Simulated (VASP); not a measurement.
**Ti: single point with PBE**

The system is Ti.

```
Ti
1.0
     2.93876    0.00000    0.00000
    -1.46938    2.54504    0.00000
     0.00000    0.00000    4.64926
Ti
2
Cartesian
  0.0000 1.6967 1.1623
  1.4694 0.8483 3.4869
```

```json
{
  "Program": "VASP 6.6.1",
  "Task": "single point",
  "Functional": "PBE",
  "Potentials or basis": "VASP PAW PBE potentials, release 64 (Ti_sv)",
  "Cutoff": "500 eV",
  "k mesh": "18 × 18 × 10",
  "Occupations": "gaussian, width 0.1 eV",
  "Spin": "no spin polarisation",
  "Dipole correction": "no",
  "Further INCAR settings": "ALGO = Normal; EDIFF = 1e-06; NBANDS = 19"
}
```

The pressure is -0.3 GPa and the band gap on the k mesh is zero (bands 12 and 13 overlap by 1.10 eV).

Levels at points of the mesh, in eV from the Fermi level:
| k point | band 10 | band 11 | band 12 | band 13 | band 14 | band 15 |
| --- | --- | --- | --- | --- | --- | --- |
| (0.00, 0.00, 0.00) | -2.70 | 0.76 | 0.76 | 0.77 | 0.88 | 1.26 |
| (0.50, 0.00, 0.00) | -2.16 | -1.85 | -0.65 | 0.46 | 0.62 | 1.17 |
| (0.00, 0.00, 0.50) | -4.36 | 0.08 | 0.08 | 0.67 | 0.67 | 0.67 |
| (0.50, 0.00, 0.50) | -2.55 | -0.82 | -0.82 | 1.31 | 1.31 | 1.71 |

It took 120 s on 1 thread of Intel(R) Xeon(R) Processor (Emerald Rapids) (shared host), peak memory 0.24 GiB.
